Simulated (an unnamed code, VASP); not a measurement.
**C in VASP and in the unnamed code**

The input INCAR:

```
  PREC = Accurate
  ENCUT = 520
  EDIFF = 1E-7
  ISMEAR = 0
  SIGMA = 0.02
  LREAL = False
  LASPH = True
  NELM = 120
  ALGO = Normal
  ISIF = 2
  LWAVE = False
  LCHARG = False
  GGA = PS
  IBRION = 2
  NSW = 60
  EDIFFG = -0.002
  GGA_COMPAT = False
  NELMIN = 4
```

File KPOINTS:

```
regular mesh
0
Gamma
  10 10 10
```

POSCAR

```
C
1.0
    0.0000000000      1.7590642429      1.7815634267
    1.7590642429      0.0000000000      1.7815634267
    1.7590642429      1.7590642429      0.0000000000
C
2
Direct
    0.0000000000      0.0000000000      0.0000000000
    0.2500000000      0.2500000000      0.2500000000
```

Input for the unnamed code:

```yaml
crystal:
  lattice:
    - [0.0, 1.7590642429, 1.7815634267]
    - [1.7590642429, 0.0, 1.7815634267]
    - [1.7590642429, 1.7590642429, 0.0]
  atoms:
    - { symbol: C, position: [0.0, 0.0, 0.0] }
    - { symbol: C, position: [0.25, 0.25, 0.25] }
basis:
  ecutwfc: 600.0
kpoints:
  mp_grid: { grid: [10, 10, 10] }
hamiltonian:
  xc: pbesol
  pseudopotentials: { kind: paw, paw: { folder: soft_1 } }
scf:
  occupations: { method: gaussian, width: 0.02 }
output:
  forces: true
  stress: true
  eigenvalues: true
relax:
  adjacent_minimum: "off"
  f_tol: 0.002
  max_steps: 40
```

Change from the starting cell: strained cell.

Alike in both runs: task relaxation of the atoms; functional PBEsol; k mesh 10 × 10 × 10; occupations gaussian, width 0.02 eV; no spin polarisation.

|  | VASP | unnamed code |
| --- | --- | --- |
| version | VASP 6.6.1 | unnamed code |
| potentials or method | VASP PAW PBE potentials, release 64 (C) | scalar-relativistic, plane waves, PAW |
| plane-wave cutoff (eV) | 520 | 600 |
| valence electrons in the cell | 8 | 8 |

|  | VASP | unnamed code | unnamed code less VASP |
| --- | --- | --- | --- |
| gap on the k mesh at the Fermi level, each at its own relaxed structure (eV) | 3.93 | 3.94 | +0.010 |

VASP's potentials were made for PBE, not for PBEsol, and the unnamed code warns of the same on its side. The unnamed code's warnings: stress scf threshold loose.

Noted on VASP's run: the relaxation stopped at its first step, so nothing moved.

Run times:

- unnamed code: 0.64 s of wall time on 4 threads of an Arm Neoverse V1, started by `dft run input.yaml --threads 4 --pin off --max-ram 10240MiB --backend cpu --events-out ev --progress --plain --runs-dir out`.

Each time is that of a single run on a shared host, so it is rough. The unnamed code's time covers its whole relaxation. The unnamed code was a development build.
